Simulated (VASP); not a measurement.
# Ga7As (P-6m2) in VASP: single point with PBE

Aim: the single point of Ga7As with PBE.

All numbers are computed with VASP 6.6.1; they aren't measurements. Logs are shortened: lines on timing, memory, paths and dates and some standing lists are left out, and cuts for length are marked.

### Step 1. The cell of the first run

Symmetry: P-6m2, No. 187, hexagonal system. Conventional cell: a = 6.129 Å, b = 6.129 Å, c = 4.804 Å, α = 90.00°, β = 90.00°, γ = 120.00°. Ga (site symmetry mm2) has 10 Ga at 2.94 to 3.19 Å and 2 As at 3.07 Å within 3.9 Å. Within 3.9 Å of Ga (site symmetry mm2) lie 10 Ga at 2.92 to 3.20 Å and 2 As at 3.03 Å. Ga (site symmetry -6m2) has 12 Ga at 2.94 to 3.07 Å within 3.9 Å. Within 4.0 Å of As (site symmetry -6m2) lie 12 Ga at 3.03 to 3.07 Å.

The cell was generated, and may not be a known phase.

### Step 2. Single point, PBE

The input, INCAR:

```
SYSTEM = Ga7As
  PREC = Accurate
  ENCUT = 500
  EDIFF = 1E-6
  ISMEAR = 0
  SIGMA = 0.2
  LREAL = .FALSE.
  LASPH = .TRUE.
  NELM = 120
  ALGO = Normal
  ISIF = 2
  LWAVE = .FALSE.
  LCHARG = .FALSE.
  GGA = PE
  NBANDS = 58
  GGA_COMPAT = .FALSE.
```

The input, KPOINTS:

```
Automatic mesh
0
G
  3 3 3
  0 0 0
```

The input, POSCAR:

```
Ga7As
1.0
    6.1292256319     -0.0000000028      0.0000000000
   -3.0646128136      5.3080651042      0.0000000000
    0.0000000000      0.0000000000      4.8043295419
Ga As
7 1
Direct
    0.5068820840      0.0137641679      0.5000000000
    0.9862358321      0.4931179160      0.5000000000
    0.5068820840      0.4931179160      0.5000000000
    0.1742824371      0.8257175629      0.0000000000
    0.6514351258      0.8257175629      0.0000000000
    0.1742824371      0.3485648742      0.0000000000
    0.6666666667      0.3333333333      0.0000000000
    0.0000000000      0.0000000000      0.5000000000
```

Potentials or basis: VASP PAW PBE potentials, release 64 (Ga_d, As).

The run is started by

```
$ cat potpaw_PBE.64/Ga_d/POTCAR potpaw_PBE.64/As/POTCAR > POTCAR
$ mpirun -np 1 vasp_std > vasp.out
```

OUTCAR:

```text
SYSTEM = Ga7As
   PREC = Accurate
   ENCUT = 500
   EDIFF = 1E-6
   ISMEAR = 0
   LREAL = .FALSE.
   LASPH = .TRUE.
   NELM = 120
   ISIF = 2
   GGA = PE

 ion  position               nearest neighbor table
   1  0.507  0.014  0.500-
   2  0.986  0.493  0.500-
   3  0.507  0.493  0.500-
   4  0.174  0.826  0.000-
   5  0.651  0.826  0.000-
   6  0.174  0.349  0.000-
   7  0.667  0.333  0.000-
   8  0.000  0.000  0.500-

  LATTYP: Found a hexagonal cell.
 ALAT       =     6.1292256319
 C/A-ratio  =     0.7838395632

  Lattice vectors:

 A1 = (   6.1292256319,  -0.0000000028,   0.0000000000)
 A2 = (  -3.0646128136,   5.3080651042,   0.0000000000)
 A3 = (   0.0000000000,   0.0000000000,   4.8043295419)

Analysis of symmetry for initial positions (statically):
=====================================================================
 Subroutine PRICEL returns:
 Original cell was already a primitive cell.

 Routine SETGRP: Setting up the symmetry group for a
 hexagonal supercell.

 Subroutine GETGRP returns: Found 12 space group operations
 (whereof 12 operations were pure point group operations)
 out of a pool of 24 trial point group operations.

The static configuration has the point symmetry D_3h.

Analysis of symmetry for dynamics (positions and initial velocities):
=====================================================================
 Subroutine PRICEL returns:
 Original cell was already a primitive cell.

 Routine SETGRP: Setting up the symmetry group for a
 hexagonal supercell.

 Subroutine GETGRP returns: Found 12 space group operations
 (whereof 12 operations were pure point group operations)
 out of a pool of 24 trial point group operations.

The dynamic configuration has the point symmetry D_3h.

 Subroutine INISYM returns: Found 12 space group operations
 (whereof 12 operations are pure point group operations),
 and found     1 'primitive' translations

----------------------------------------------------------------------------------------

                                     Primitive cell

  volume of cell :     156.3056

  direct lattice vectors                    reciprocal lattice vectors
     6.129225632 -0.000000003  0.000000000     0.163152747  0.094196282  0.000000000
    -3.064612814  5.308065104  0.000000000     0.000000000  0.188392565  0.000000000
     0.000000000  0.000000000  4.804329542     0.000000000  0.000000000  0.208145589

  length of vectors
     6.129225632  6.129225632  4.804329542     0.188392565  0.188392565  0.208145589

  position of ions in fractional coordinates (direct lattice)
     0.506882084  0.013764168  0.500000000
     0.986235832  0.493117916  0.500000000
     0.506882084  0.493117916  0.500000000
     0.174282437  0.825717563  0.000000000
     0.651435126  0.825717563  0.000000000
     0.174282437  0.348564874  0.000000000
     0.666666667  0.333333333  0.000000000
     0.000000000  0.000000000  0.500000000

  ion indices of the primitive-cell ions
   primitive index   ion index
                 1           1
                 2           2
                 3           3
                 4           4
                 5           5
                 6           6
                 7           7
                 8           8

----------------------------------------------------------------------------------------

 KPOINTS: Automatic mesh

Automatic generation of k-mesh.
 Grid dimensions read from file:
 generate k-points for:    3    3    3

 Generating k-lattice:

  Cartesian coordinates                     Fractional coordinates (reciprocal lattice)
     0.054384249  0.031398761  0.000000000     0.333333333 -0.000000000  0.000000000
     0.000000000  0.062797522  0.000000000     0.000000000  0.333333333  0.000000000
     0.000000000  0.000000000  0.069381863     0.000000000  0.000000000  0.333333333

  Length of vectors
     0.062797522  0.062797522  0.069381863

  Shift w.r.t. Gamma in fractional coordinates (k-lattice)
     0.000000000  0.000000000  0.000000000

 Subroutine IBZKPT returns following result:
 ===========================================

 Found      6 irreducible k-points:

 Following reciprocal coordinates:
            Coordinates               Weight
  0.000000  0.000000  0.000000      1.000000
  0.333333  0.000000  0.000000      6.000000
  0.333333  0.333333  0.000000      2.000000
  0.000000  0.000000  0.333333      2.000000
  0.333333  0.000000  0.333333     12.000000
  0.333333  0.333333  0.333333      4.000000
   k-points           NKPTS =      6   k-points in BZ     NKDIM =      6   number of bands    NBANDS=     58
   number of dos      NEDOS =    301   number of ions     NIONS =      8
   total plane-waves  NPLWV =  82944
   dimension x,y,z NGX =    48 NGY =   48 NGZ =   36
   dimension x,y,z NGXF=    96 NGYF=   96 NGZF=   72
   ions per type =               7   1
   NGX,Y,Z   is equivalent  to a cutoff of  13.02, 13.02, 12.46 a.u.
   NGXF,Y,Z  is equivalent  to a cutoff of  26.04, 26.04, 24.91 a.u.
 SYSTEM =  Ga7As
   PREC   = accura    normal or accurate (medium, high low for compatibility)
   ISTART =      0    job   : 0-new  1-cont  2-samecut
   ICHARG =      2    charge: 1-file 2-atom 10-const
   ISPIN  =      1    spin polarized calculation?
   LNONCOLLINEAR =      F non collinear calculations
   LSORBIT =      F    spin-orbit coupling
   LASPH  =      T    aspherical Exc in radial PAW
   ENCUT  =  500.0 eV  36.75 Ry    6.06 a.u.  11.17 11.17  8.76*2*pi/ulx,y,z
   NELM   =    120;   NELMIN=  2; NELMDL= -5     # of ELM steps
   EDIFF  = 0.1E-05   stopping-criterion for ELM
   LREAL  =      F    real-space projection
   EDIFFG = 0.1E-04   stopping-criterion for IOM
   NSW    =      0    number of steps for IOM
   IBRION =     -1    ionic relax: 0-MD 1-quasi-New 2-CG
   NFREE  =      0    steps in history (QN), initial steepest desc. (CG)
   ISIF   =      2    stress and relaxation
   ISYM   =      2    0-nonsym 1-usesym 2-fastsym
   POTIM  = 0.5000    time-step for ionic-motion
   TEBEG  =    0.0;   TEEND  =   0.0 temperature during run
   PSTRESS=    0.0 pullay stress
   NELECT =      96.0000    total number of electrons
   NUPDOWN=      -1.0000    fix difference up-down
   EMIN   =  10.00;   EMAX   =-10.00  energy-range for DOS
   EFERMI =   0.00;   METHOD = LEGACY
   ISMEAR =     0;   SIGMA  =   0.20  broadening in eV -4-tet -1-fermi 0-gaus
   EFERMI_NEDOS =   21; number of points for ismear=-14 and -15
   IALGO  =     38    algorithm
   IMIX   =      4    mixing-type and parameters
     AMIX     =   0.40;   BMIX     =  1.00
     AMIX_MAG =   1.60;   BMIX_MAG =  1.00
  volume/ion in A,a.u.               =      19.54       131.85
  Fermi-wavevector in a.u.,A,eV,Ry     =   1.391576  2.629698 26.347473  1.936485
  Thomas-Fermi vector in A             =   2.515402
   LORBIT       =      0    0 simple, 1 ext, 2 COOP (PROOUT), +10 PAW based schemes
   GGA     = PE    functional components
   LHFCALC =     F    Hartree Fock is set to
   AEXX    =    0.0000 exact exchange contribution
   IVDW    =     0    specifies the selected vdW correction
   LEPSILON=     F    determine dielectric tensor
   LRPA    =     F    only Hartree local field effects (RPA)
 non-spin polarized calculation
 Gauss-broadening in eV      SIGMA  =   0.20
  energy-cutoff  :      500.00
  volume of cell :      156.31
 maximum number of plane-waves:      4014
 NGX is ok and might be reduce to    48

 number of electron      96.0000017 magnetization

 Free energy of the ion-electron system (eV)
  ---------------------------------------------------
  ext. energy  EPLUGINS =         0.00000000
  ---------------------------------------------------
  free energy    TOTEN  =       -24.45786712 eV

  energy without entropy =      -24.42064779  energy(sigma->0) =      -24.43925745

 E-fermi :   5.4304     XC(G=0): -10.8111

 val. band max:        5.4153911302   @ k =   0.3333   0.3333   0.3333
 cond. band min:       5.6839526879   @ k =   0.3333   0.3333   0.0000
 fundamental gap:      0.2685615577
 Fermi energy:         5.4303884412

 k-point     1 :       0.0000    0.0000    0.0000
  band No.  band energies     occupation
      1      -9.6838      2.00000
      2      -9.6520      2.00000
      3      -9.6520      2.00000
      4      -9.6206      2.00000
      5      -9.6071      2.00000
      6      -9.5865      2.00000
[... 50 lines left out ...]
     57       8.9055      0.00000
     58       8.9055      0.00000

 k-point     2 :       0.3333    0.0000    0.0000
  band No.  band energies     occupation
      1      -9.6523      2.00000
      2      -9.6344      2.00000
      3      -9.6080      2.00000
      4      -9.6044      2.00000
      5      -9.5981      2.00000
      6      -9.5832      2.00000
[... 50 lines left out ...]
     57       9.6698      0.00000
     58       9.7854      0.00000

 k-point     3 :       0.3333    0.3333    0.0000
  band No.  band energies     occupation
      1      -9.6198      2.00000
      2      -9.6157      2.00000
      3      -9.6142      2.00000
      4      -9.5867      2.00000
      5      -9.5790      2.00000
      6      -9.5770      2.00000
[... 50 lines left out ...]
     57       8.1981      0.00000
     58       8.2780      0.00000

 k-point     4 :       0.0000    0.0000    0.3333
  band No.  band energies     occupation
      1      -9.6814      2.00000
      2      -9.6369      2.00000
      3      -9.6369      2.00000
      4      -9.6328      2.00000
      5      -9.6006      2.00000
      6      -9.6006      2.00000
[... 50 lines left out ...]
     57      11.4291      0.00000
     58      11.7537      0.00000

 k-point     5 :       0.3333    0.0000    0.3333
  band No.  band energies     occupation
      1      -9.6459      2.00000
      2      -9.6299      2.00000
      3      -9.6077      2.00000
      4      -9.5954      2.00000
      5      -9.5916      2.00000
      6      -9.5805      2.00000
[... 50 lines left out ...]
     57      10.0536      0.00000
     58      10.2145      0.00000

 k-point     6 :       0.3333    0.3333    0.3333
  band No.  band energies     occupation
      1      -9.6146      2.00000
      2      -9.6132      2.00000
      3      -9.5979      2.00000
      4      -9.5809      2.00000
      5      -9.5802      2.00000
      6      -9.5724      2.00000
[... 50 lines left out ...]
     57       9.2108      0.00000
     58       9.3034      0.00000

------------------------ aborting loop because EDIFF is reached ----------------------------------------

  FORCE on cell =-STRESS in cart. coord.  units (eV):
  Direction    XX          YY          ZZ          XY          YZ          ZX
  --------------------------------------------------------------------------------------
  -------------------------------------------------------------------------------------
  Total       -0.0188245     -0.0188245      0.2316629      0.0000000      0.0000000      0.0000000
  in kB       -0.1929567     -0.1929567      2.3746103      0.0000000      0.0000000      0.0000000
  external PRESSURE =       0.6628990 kB  Pullay stress =       0.0000000 kB

 VOLUME and BASIS-vectors are now :
 -----------------------------------------------------------------------------
  energy-cutoff  :      500.00
  volume of cell :      156.31
      direct lattice vectors                 reciprocal lattice vectors
     6.129225632 -0.000000003  0.000000000     0.163152747  0.094196282  0.000000000
    -3.064612814  5.308065104  0.000000000     0.000000000  0.188392565  0.000000000
     0.000000000  0.000000000  4.804329542     0.000000000  0.000000000  0.208145589

 POSITION                                       TOTAL-FORCE (eV/Angst)
 -----------------------------------------------------------------------------------
      3.06461      0.07306      2.40216        -0.000000     -0.022912      0.000000
      4.53365      2.61750      2.40216         0.019842      0.011456      0.000000
      1.59558      2.61750      2.40216        -0.019842      0.011456      0.000000
     -1.46229      4.38296      0.00000         0.006772     -0.003910     -0.000000
      1.46229      4.38296      0.00000        -0.006772     -0.003910     -0.000000
      0.00000      1.85021      0.00000         0.000000      0.007820     -0.000000
      3.06461      1.76936      0.00000         0.000000      0.000000      0.000000
      0.00000      0.00000      2.40216         0.000000      0.000000      0.000000
 -----------------------------------------------------------------------------------
    total drift:                                0.000008     -0.000005      0.000000

  FREE ENERGIE OF THE ION-ELECTRON SYSTEM (eV)
  ---------------------------------------------------
  free  energy   TOTEN  =       -24.4578671213 eV

  energy  without entropy=      -24.4206477868  energy(sigma->0) =      -24.43925745
```

Wall time 87 s (1 thread of Intel Xeon 8481C, shared host); peak memory 0.28 GiB.

What came out:

* Free energy: -24.4579 eV
* Pressure: 0.1 GPa
* Largest force: 0.023 eV/Å
* Band gap on the k mesh: zero (bands 48 and 49 overlap by 2.51 eV)

Forces on the atoms (eV/Å):
```
Ga   0.000 -0.023  0.000
Ga   0.020  0.011  0.000
Ga  -0.020  0.011  0.000
Ga   0.007 -0.004  0.000
Ga  -0.007 -0.004  0.000
Ga   0.000  0.008  0.000
Ga   0.000  0.000  0.000
As   0.000  0.000  0.000
```

Stress tensor (GPa, compression positive):
```
-0.02  0.00  0.00
 0.00 -0.02  0.00
 0.00  0.00  0.24
```

Levels at points of the mesh, in eV from the Fermi level:
| k point | band 46 | band 47 | band 48 | band 49 | band 50 | band 51 |
| --- | --- | --- | --- | --- | --- | --- |
| (0.00, 0.00, 0.00) | -0.57 | -0.29 | -0.29 | 0.58 | 0.58 | 0.68 |

Caveat: the k points lie up to 0.44 Å⁻¹ apart, too coarse for converged energies and pressures of a metal.

The gap in the log of VASP goes by the Fermi energy; the results here count the filled bands.